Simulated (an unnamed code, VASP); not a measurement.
## KF in VASP and in the unnamed code

```
K F
1.0
     0.00000    2.67185    2.67185
     2.67185    0.00000    2.67185
     2.67185    2.67185    0.00000
K F
1 1
Cartesian
  0.0000 0.0000 0.0000
  2.6719 2.6719 2.6719
```

Alike in both runs: task single point; functional PBE0; k mesh 6 × 6 × 6; occupations fermi-dirac, width 0.05 eV; no spin polarisation.

```csv
,VASP,unnamed code
version,VASP 6.6.1,unnamed code
potentials or method,"VASP PAW PBE potentials, release 64 (K_sv, F), cutoff 520 eV",all-electron PAW datasets made for the crystal
```

The unnamed code gave:

| Property | Result |
| --- | --- |
| gap on the k mesh at the Fermi level (eV) | 8.95 |
| least direct gap on the mesh (eV) | 8.95 |
| pressure (GPa) | 0.4 |

Problem. Which values does VASP return?

Solution. gap on the k mesh at the Fermi level (eV): 8.94; least direct gap on the mesh (eV): 8.94; pressure (GPa): 0.5.

The unnamed code ran all-electron here, and VASP with PAW potentials.

Run times:

|  | VASP | unnamed code |
| --- | --- | --- |
| wall time | not given | 30 s |
| run on | 1 core | 2 threads |
| processor | Intel Xeon Platinum 8488C (Sapphire Rapids) | Intel Xeon Platinum 8375C (Ice Lake) |
| launch command | `mpirun -np 1 vasp_std > vasp.out` | `dft run input.yaml --threads 2 --pin off --max-ram 8192MiB --backend cpu --events-out ev --progress --plain --runs-dir out` |

Each run was timed once on a host shared with other jobs, which can slow it. A run may also have computed things that aren't shown. The unnamed code was a development build.
